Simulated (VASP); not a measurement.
# Mg3NiS4 (I4/mmm) in VASP: further runs

Mg3NiS4 is run at these levels: PBE; tasks: single point.

All numbers are computed with VASP 6.6.1; they aren't measurements. Logs are shortened: lines on timing, memory, paths and dates and some standing lists are left out, and cuts for length are marked.

**1. The cell of the first run**

It takes space group I4/mmm (No. 139, tetragonal). Conventional cell: a = 5.132 Å, b = 5.132 Å, c = 10.147 Å, α = 90.00°, β = 90.00°, γ = 90.00°. Within 3.3 Å of Mg (site symmetry -4m2) lie 6 S at 2.54 to 2.57 Å. Within 3.4 Å of Mg (site symmetry 4/mmm) lie 6 S at 2.57 to 2.74 Å. Within 3.1 Å of Ni (site symmetry 4/mmm) lie 6 S at 2.34 to 2.57 Å. S (site symmetry mmm) has 4 Mg at 2.54 to 2.57 Å and 2 Ni at 2.57 Å within 3.3 Å. Within 3.1 Å of S (site symmetry 4mm) lie 1 Ni at 2.34 Å and 5 Mg at 2.57 to 2.74 Å.

**2. Single point, PBE**

The input, INCAR:

```
SYSTEM = Mg3NiS4
PREC = Accurate
ENCUT = 600
EDIFF = 1E-6
ISMEAR = 0
SIGMA = 0.2
LREAL = .FALSE.
LASPH = .TRUE.
NELM = 120
ALGO = Normal
ISIF = 2
LWAVE = .FALSE.
LCHARG = .TRUE.
GGA = PE
LELF = .TRUE.
LVHAR = .TRUE.
NBANDS = 30
GGA_COMPAT = .FALSE.
```

The input, KPOINTS:

```
Automatic mesh
0
G
  6 6 6
  0 0 0
```

The input, POSCAR:

```
Mg3NiS4
1.0
    5.1324151876      0.0000000000      0.0000000000
    0.0000000000      5.1324151876      0.0000000000
   -2.5662075938     -2.5662075938      5.0734872000
Mg Ni S
3 1 4
Direct
    0.2500000000      0.7500000000      0.5000000000
    0.7500000000      0.2500000000      0.5000000000
    0.5000000000      0.5000000000      1.0000000000
    0.0000000000      0.0000000000      1.0000000000
    0.0000000000      0.5000000000      0.0000000000
    0.5000000000      0.0000000000      0.0000000000
    0.2304400497      0.2304400497      0.4608800994
    0.7695599503      0.7695599503      0.5391199006
```

Potentials or basis: VASP PAW PBE potentials, release 64 (Mg, Ni, S).

Command:

```console
> cat potpaw_PBE.64/Mg/POTCAR potpaw_PBE.64/Ni/POTCAR potpaw_PBE.64/S/POTCAR > POTCAR
> mpirun -np 1 vasp_std > vasp.out
```

OUTCAR:

```text
SYSTEM = Mg3NiS4
   PREC = Accurate
   ENCUT = 600
   EDIFF = 1E-6
   ISMEAR = 0
   LREAL = .FALSE.
   LASPH = .TRUE.
   NELM = 120
   ISIF = 2
   GGA = PE

 ion  position               nearest neighbor table
   1  0.250  0.750  0.500-   6 2.54   5 2.54   7 2.57   8 2.57   8 2.57   7 2.57   3 3.61   3 3.61
                             3 3.61   3 3.61   2 3.63   2 3.63   2 3.63   2 3.63
   2  0.750  0.250  0.500-   5 2.54   6 2.54   7 2.57   8 2.57   8 2.57   7 2.57   3 3.61   3 3.61
                             3 3.61   3 3.61   1 3.63   1 3.63   1 3.63   1 3.63
   3  0.500  0.500  0.000-   5 2.57   6 2.57   6 2.57   5 2.57   8 2.74   7 2.74   1 3.61   1 3.61
                             2 3.61   1 3.61   2 3.61   1 3.61   2 3.61   2 3.61
   4  0.000  0.000  0.000-   7 2.34   8 2.34   5 2.57   6 2.57   5 2.57   6 2.57
   5  0.000  0.500  0.000-   1 2.54   2 2.54   4 2.57   3 2.57   4 2.57   3 2.57
   6  0.500  0.000  0.000-   2 2.54   1 2.54   4 2.57   3 2.57   3 2.57   4 2.57
   7  0.230  0.230  0.461-   4 2.34   1 2.57   1 2.57   2 2.57   2 2.57   3 2.74
   8  0.770  0.770  0.539-   4 2.34   2 2.57   1 2.57   2 2.57   1 2.57   3 2.74

  LATTYP: Found a body centered tetragonal cell.
 ALAT       =     5.1324151876
 C/A-ratio  =     1.9770369366

  Lattice vectors:

 A1 = (   2.5662075938,  -2.5662075938,  -5.0734872000)
 A2 = (  -2.5662075938,   2.5662075938,  -5.0734872000)
 A3 = (   2.5662075938,   2.5662075938,   5.0734872000)

Analysis of symmetry for initial positions (statically):
=====================================================================
 Subroutine PRICEL returns:
 Original cell was already a primitive cell.

 Routine SETGRP: Setting up the symmetry group for a
 body centered tetragonal supercell.

 Subroutine GETGRP returns: Found 16 space group operations
 (whereof 16 operations were pure point group operations)
 out of a pool of 16 trial point group operations.

The static configuration has the point symmetry D_4h.

Analysis of symmetry for dynamics (positions and initial velocities):
=====================================================================
 Subroutine PRICEL returns:
 Original cell was already a primitive cell.

 Routine SETGRP: Setting up the symmetry group for a
 body centered tetragonal supercell.

 Subroutine GETGRP returns: Found 16 space group operations
 (whereof 16 operations were pure point group operations)
 out of a pool of 16 trial point group operations.

The dynamic configuration has the point symmetry D_4h.

 Subroutine INISYM returns: Found 16 space group operations
 (whereof 16 operations are pure point group operations),
 and found     1 'primitive' translations

----------------------------------------------------------------------------------------

                                     Primitive cell

  volume of cell :     133.6442

  direct lattice vectors                    reciprocal lattice vectors
     5.132415188  0.000000000  0.000000000     0.194840044  0.000000000  0.098551545
     0.000000000  5.132415188  0.000000000     0.000000000  0.194840044  0.098551545
    -2.566207594 -2.566207594  5.073487200     0.000000000  0.000000000  0.197103089

  length of vectors
     5.132415188  5.132415188  6.237877459     0.218346169  0.218346169  0.197103089

  position of ions in fractional coordinates (direct lattice)
     0.250000000  0.750000000  0.500000000
     0.750000000  0.250000000  0.500000000
     0.500000000  0.500000000  0.000000000
     0.000000000  0.000000000  0.000000000
     0.000000000  0.500000000  0.000000000
     0.500000000  0.000000000  0.000000000
     0.230440050  0.230440050  0.460880099
     0.769559950  0.769559950  0.539119901

  ion indices of the primitive-cell ions
   primitive index   ion index
                 1           1
                 2           2
                 3           3
                 4           4
                 5           5
                 6           6
                 7           7
                 8           8

----------------------------------------------------------------------------------------

 KPOINTS: Automatic mesh

Automatic generation of k-mesh.
 Grid dimensions read from file:
 generate k-points for:    6    6    6

 Generating k-lattice:

  Cartesian coordinates                     Fractional coordinates (reciprocal lattice)
     0.032473341  0.000000000  0.016425257     0.166666667  0.000000000  0.000000000
     0.000000000  0.032473341  0.016425257     0.000000000  0.166666667  0.000000000
     0.000000000  0.000000000  0.032850515     0.000000000  0.000000000  0.166666667

  Length of vectors
     0.036391028  0.036391028  0.032850515

  Shift w.r.t. Gamma in fractional coordinates (k-lattice)
     0.000000000  0.000000000  0.000000000

 Subroutine IBZKPT returns following result:
 ===========================================

 Found     30 irreducible k-points:

 Following reciprocal coordinates:
            Coordinates               Weight
  0.000000  0.000000  0.000000      1.000000
  0.166667  0.000000  0.000000      8.000000
  0.333333  0.000000  0.000000      8.000000
  0.500000  0.000000 -0.000000      4.000000
  0.166667  0.166667  0.000000      8.000000
  0.333333  0.166667  0.000000     16.000000
[... 16 lines left out ...]
 -0.333333  0.333333  0.166667      8.000000
  0.500000  0.500000  0.166667      4.000000
 [... further k-points ...]
   k-points           NKPTS =     30   k-points in BZ     NKDIM =     30   number of bands    NBANDS=     30
   number of dos      NEDOS =    301   number of ions     NIONS =      8
   total plane-waves  NPLWV =  88200
   dimension x,y,z NGX =    42 NGY =   42 NGZ =   50
   dimension x,y,z NGXF=    84 NGYF=   84 NGZF=  100
   ions per type =               3   1   4
   NGX,Y,Z   is equivalent  to a cutoff of  13.60, 13.60, 13.33 a.u.
   NGXF,Y,Z  is equivalent  to a cutoff of  27.21, 27.21, 26.65 a.u.
 SYSTEM =  Mg3NiS4
   PREC   = accura    normal or accurate (medium, high low for compatibility)
   ISTART =      0    job   : 0-new  1-cont  2-samecut
   ICHARG =      2    charge: 1-file 2-atom 10-const
   ISPIN  =      1    spin polarized calculation?
   LNONCOLLINEAR =      F non collinear calculations
   LSORBIT =      F    spin-orbit coupling
   LASPH  =      T    aspherical Exc in radial PAW
   ENCUT  =  600.0 eV  44.10 Ry    6.64 a.u.  10.25 10.25 12.46*2*pi/ulx,y,z
   NELM   =    120;   NELMIN=  2; NELMDL= -5     # of ELM steps
   EDIFF  = 0.1E-05   stopping-criterion for ELM
   LREAL  =      F    real-space projection
   EDIFFG = 0.1E-04   stopping-criterion for IOM
   NSW    =      0    number of steps for IOM
   IBRION =     -1    ionic relax: 0-MD 1-quasi-New 2-CG
   NFREE  =      0    steps in history (QN), initial steepest desc. (CG)
   ISIF   =      2    stress and relaxation
   ISYM   =      2    0-nonsym 1-usesym 2-fastsym
   POTIM  = 0.5000    time-step for ionic-motion
   TEBEG  =    0.0;   TEEND  =   0.0 temperature during run
   PSTRESS=    0.0 pullay stress
   NELECT =      40.0000    total number of electrons
   NUPDOWN=      -1.0000    fix difference up-down
   EMIN   =  10.00;   EMAX   =-10.00  energy-range for DOS
   EFERMI =   0.00;   METHOD = LEGACY
   ISMEAR =     0;   SIGMA  =   0.20  broadening in eV -4-tet -1-fermi 0-gaus
   EFERMI_NEDOS =   21; number of points for ismear=-14 and -15
   IALGO  =     38    algorithm
   IMIX   =      4    mixing-type and parameters
     AMIX     =   0.40;   BMIX     =  1.00
     AMIX_MAG =   1.60;   BMIX_MAG =  1.00
  volume/ion in A,a.u.               =      16.71       112.73
  Fermi-wavevector in a.u.,A,eV,Ry     =   1.095077  2.069396 16.316029  1.199194
  Thomas-Fermi vector in A             =   2.231394
   LORBIT       =      0    0 simple, 1 ext, 2 COOP (PROOUT), +10 PAW based schemes
   GGA     = PE    functional components
   LHFCALC =     F    Hartree Fock is set to
   AEXX    =    0.0000 exact exchange contribution
   IVDW    =     0    specifies the selected vdW correction
   LEPSILON=     F    determine dielectric tensor
   LRPA    =     F    only Hartree local field effects (RPA)
 non-spin polarized calculation
 Gauss-broadening in eV      SIGMA  =   0.20
  energy-cutoff  :      600.00
  volume of cell :      133.64
 maximum number of plane-waves:      4483
 NGX is ok and might be reduce to    42
   NGX = 21   NGY = 21   NGZ = 25

 number of electron      39.9999996 magnetization

 Free energy of the ion-electron system (eV)
  ---------------------------------------------------
  ext. energy  EPLUGINS =         0.00000000
  ---------------------------------------------------
  free energy    TOTEN  =       -35.06968635 eV

  energy without entropy =      -35.05535179  energy(sigma->0) =      -35.06251907

 E-fermi :   5.5287     XC(G=0): -10.1027

 val. band max:        5.4066569893   @ k =   0.1667   0.1667   0.1667
 cond. band min:       5.6651290896   @ k =  -0.3333   0.0000   0.1667
 fundamental gap:      0.2584721003
 Fermi energy:         5.5287061309

 k-point     1 :       0.0000    0.0000    0.0000
  band No.  band energies     occupation
      1      -8.6516      2.00000
      2      -6.8009      2.00000
      3      -6.7920      2.00000
      4      -6.7885      2.00000
      5       0.0121      2.00000
      6       0.8449      2.00000
[... 22 lines left out ...]
     29      12.4662      0.00000
     30      12.5746      0.00000

 k-point     2 :       0.1667    0.0000    0.0000
  band No.  band energies     occupation
      1      -8.5312      2.00000
      2      -6.8886      2.00000
      3      -6.8573      2.00000
      4      -6.7984      2.00000
      5       0.0894      2.00000
      6       0.4081      2.00000
[... 718 lines left out ...]
 k-point    24 :       0.5000    0.5000    0.1667
  band No.  band energies     occupation
      1      -7.3485      2.00000
      2      -7.2608      2.00000
      3      -7.2288      2.00000
      4      -7.2157      2.00000
      5      -0.5679      2.00000
      6      -0.5633      2.00000
[... 22 lines left out ...]
     29      11.5533      0.00000
     30      11.6779      0.00000

 [... further k-points ...]

------------------------ aborting loop because EDIFF is reached ----------------------------------------

  FORCE on cell =-STRESS in cart. coord.  units (eV):
  Direction    XX          YY          ZZ          XY          YZ          ZX
  --------------------------------------------------------------------------------------
  -------------------------------------------------------------------------------------
  Total       -0.1984099     -0.1984099     -0.1448374      0.0000000      0.0000000      0.0000000
  in kB       -2.3786128     -2.3786128     -1.7363652      0.0000000      0.0000000      0.0000000
  external PRESSURE =      -2.1645303 kB  Pullay stress =       0.0000000 kB

 VOLUME and BASIS-vectors are now :
 -----------------------------------------------------------------------------
  energy-cutoff  :      600.00
  volume of cell :      133.64
      direct lattice vectors                 reciprocal lattice vectors
     5.132415188  0.000000000  0.000000000     0.194840044  0.000000000  0.098551545
     0.000000000  5.132415188  0.000000000     0.000000000  0.194840044  0.098551545
    -2.566207594 -2.566207594  5.073487200     0.000000000  0.000000000  0.197103089

 POSITION                                       TOTAL-FORCE (eV/Angst)
 -----------------------------------------------------------------------------------
      0.00000      2.56621      2.53674         0.000000     -0.000000      0.000000
      2.56621      0.00000      2.53674        -0.000000      0.000000      0.000000
      2.56621      2.56621      0.00000        -0.000000      0.000000      0.000000
      0.00000      0.00000      0.00000        -0.000000      0.000000      0.000000
      0.00000      2.56621      0.00000        -0.000000      0.000000      0.000000
      2.56621      0.00000      0.00000        -0.000000      0.000000      0.000000
      0.00000      0.00000      2.33827        -0.000000     -0.000000      0.027660
      2.56621      2.56621      2.73522         0.000000      0.000000     -0.027660
 -----------------------------------------------------------------------------------
    total drift:                                0.000000      0.000000     -0.000000

  FREE ENERGIE OF THE ION-ELECTRON SYSTEM (eV)
  ---------------------------------------------------
  free  energy   TOTEN  =       -35.0696863521 eV

  energy  without entropy=      -35.0553517875  energy(sigma->0) =      -35.06251907
```

Run time: 4.9 min. Hardware: 1 thread of Intel Xeon 8259CL, shared host; peak memory 0.37 GiB.

What came out:

| Quantity | Value |
| --- | --- |
| Free energy | -35.0697 eV |
| Pressure | -0.2 GPa |
| Largest force | 0.028 eV/Å |
| Band gap on the k mesh | zero (bands 20 and 21 overlap by 1.74 eV) |

Forces on the atoms (eV/Å):
```
Mg   0.000  0.000  0.000
Mg   0.000  0.000  0.000
Mg   0.000  0.000  0.000
Ni   0.000  0.000  0.000
S    0.000  0.000  0.000
S    0.000  0.000  0.000
S    0.000  0.000  0.028
S    0.000  0.000 -0.028
```

Levels at points of the mesh, in eV from the Fermi level:
| k point | band 18 | band 19 | band 20 | band 21 | band 22 | band 23 |
| --- | --- | --- | --- | --- | --- | --- |
| (0.00, 0.00, 0.00) | -1.20 | -1.09 | -1.09 | -1.06 | 1.64 | 2.81 |
| (0.50, 0.00, 0.00) | -1.18 | -1.06 | -0.94 | 0.54 | 4.04 | 4.36 |
| (0.50, 0.50, 0.00) | -0.99 | -0.72 | 0.68 | 1.06 | 3.44 | 3.66 |
| (0.00, 0.00, 0.50) | -1.21 | -1.01 | -1.01 | -0.85 | 1.45 | 1.83 |

Caveat: the run has no spin polarisation. Spin polarisation is off, so any magnetic state and its effect on volume and gap are missing.

**3. Single point, PBE, collinear spin, ferromagnetic start**

This run uses another cell than the first one, of 16.82 Å³/atom.

The input, INCAR:

```
SYSTEM = Mg3NiS4
ALGO = Normal
EDIFF = 1E-6
ENCUT = 600
GGA = PE
GGA_COMPAT = .FALSE.
ISIF = 2
ISMEAR = 0
ISPIN = 2
LASPH = .TRUE.
LCHARG = .FALSE.
LMAXMIX = 4
LORBIT = 11
LREAL = .FALSE.
LWAVE = .FALSE.
MAGMOM = 0 0 0 2 0 0 0 0
NBANDS = 34
NELM = 200
PREC = Accurate
SIGMA = 0.1
```

The input, KPOINTS:

```
k-points
0
G
  4 4 4
  0 0 0
```

The input, POSCAR:

```
Mg3NiS4
1.0
   -2.5684936969      2.5684936969      5.1004273398
    2.5684936969     -2.5684936969      5.1004273398
    2.5684936969      2.5684936969     -5.1004273398
Mg Ni S
3 1 4
Direct
    0.7500000000      0.2500000000      0.5000000000
    0.2500000000      0.7500000000      0.5000000000
    0.5000000000      0.5000000000      0.0000000000
    0.0000000000      0.0000000000      0.0000000000
    0.5000000000      0.0000000000      0.5000000000
    0.0000000000      0.5000000000      0.5000000000
    0.2329097214      0.2329097214      0.0000000000
    0.7670902786      0.7670902786      0.0000000000
```

Potentials or basis: VASP PAW PBE potentials, release 64 (Mg, Ni, S).

Command:

```console
> cat potpaw_PBE.64/Mg/POTCAR potpaw_PBE.64/Ni/POTCAR potpaw_PBE.64/S/POTCAR > POTCAR
> mpirun -np 1 vasp_std > vasp.out
```

Wall time 7.3 min (1 thread of Intel Xeon 8259CL, shared host); peak memory 0.5 GiB.

Results (log left out):

```
Free energy                                           : -35.0166 eV
Pressure                                              : -0.3 GPa
Largest force                                         : 0.023 eV/Å
Net moment                                            : 1.00 μB per cell
Site moments                                          : Mg -0.00, +0.01 (each value once); Ni +0.72; S +0.06, +0.03 (each value once) μB
Valence electrons inside the program's atomic spheres : Mg 0.32, 0.30 (each value once); Ni 8.98; S 3.76, 3.79 (each value once)
```

Forces in eV/Å, atoms in the order of the input:
```
Mg   0.000  0.000  0.000
Mg   0.000  0.000  0.000
Mg   0.000  0.000  0.000
Ni   0.000  0.000  0.000
S    0.000  0.000  0.000
S    0.000  0.000  0.000
S    0.000  0.000  0.023
S    0.000  0.000 -0.023
```

Levels at points of the mesh, in eV from the Fermi level:
Spin up:
| k point | band 17 | band 18 | band 19 | band 20 | band 21 | band 22 | band 23 | band 24 | band 25 | band 26 |
| --- | --- | --- | --- | --- | --- | --- | --- | --- | --- | --- |
| (0.00, 0.00, 0.00) | -1.39 | -1.39 | -1.00 | -0.89 | -0.89 | 1.85 | 3.01 | 4.03 | 4.61 | 4.91 |
| (0.50, 0.00, 0.00) | -1.56 | -1.32 | -1.24 | -1.05 | 0.27 | 4.25 | 4.58 | 5.05 | 5.18 | 5.28 |
| (0.50, 0.50, 0.00) | -1.28 | -1.17 | -0.75 | 0.41 | 0.82 | 3.70 | 3.86 | 4.92 | 4.93 | 5.85 |
| (0.50, 0.50, 0.50) | -1.73 | -1.62 | -1.25 | -1.04 | -1.04 | 1.62 | 2.05 | 4.08 | 4.08 | 4.35 |
Spin down:
| k point | band 17 | band 18 | band 19 | band 20 | band 21 | band 22 | band 23 | band 24 |
| --- | --- | --- | --- | --- | --- | --- | --- | --- |
| (0.00, 0.00, 0.00) | -0.95 | -0.83 | -0.83 | -0.61 | -0.40 | 1.91 | 3.05 | 4.08 |
| (0.50, 0.00, 0.00) | -0.94 | -0.88 | -0.69 | -0.46 | 1.04 | 4.35 | 4.64 | 5.07 |
| (0.50, 0.50, 0.00) | -0.94 | -0.73 | -0.46 | 1.17 | 1.56 | 3.72 | 3.90 | 4.97 |
| (0.50, 0.50, 0.50) | -1.21 | -0.77 | -0.77 | -0.61 | -0.18 | 1.72 | 2.07 | 4.15 |

Caveat: a cell with one magnetic atom can't hold antiferromagnetic order, which such compounds often take. With open d or f shells a metallic result of PBE can be an artefact of self-interaction; +U or a hybrid may open a gap.

[end of part 1 of 2]
